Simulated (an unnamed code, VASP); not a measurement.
One calculation of InP, two programs

```xyz
2
Lattice="0.0000 2.9833 2.9833 2.9833 0.0000 2.9833 2.9833 2.9833 0.0000" Properties=species:S:1:pos:R:3 pbc="T T T"
In    0.0000    0.0000    0.0000
P     1.4917    1.4917    1.4917
```

Change from the starting cell: hydrostatic strain +1.0%.

Alike in both runs: task single point; functional r2SCAN; k mesh 8 × 8 × 8; occupations fermi-dirac, width 0.02 eV; non-collinear spin, spin-orbit coupling.

|  | VASP | unnamed code |
| --- | --- | --- |
| version | VASP 6.6.1 | unnamed code |
| potentials or method | VASP PAW PBE potentials, release 64 (In_d, P) | plane waves, PAW |
| plane-wave cutoff (eV) | 520 | 500 |
| valence electrons in the cell | 18 | 18 |

```csv
,VASP,unnamed code,unnamed code less VASP
pressure (GPa),-2.1,-2.0,+0.12
```

VASP's potentials were made for PBE, not for r2SCAN.

How long it took:

|  | VASP | unnamed code |
| --- | --- | --- |
| wall time | not given | 6.8 s |
| run on | 1 core | 2 threads |
| processor | Intel Xeon 8259CL | AMD EPYC 7R13 (Zen 3) |
| GPUs | none | 1 NVIDIA H100 GPU |
| launch command | `mpirun -np 1 vasp_ncl > vasp.out` | not recorded |

Each run was timed once on a host shared with other jobs, which can slow it. A run may also have computed things that aren't shown. The unnamed code was a development build. These times show the scale of the cost.
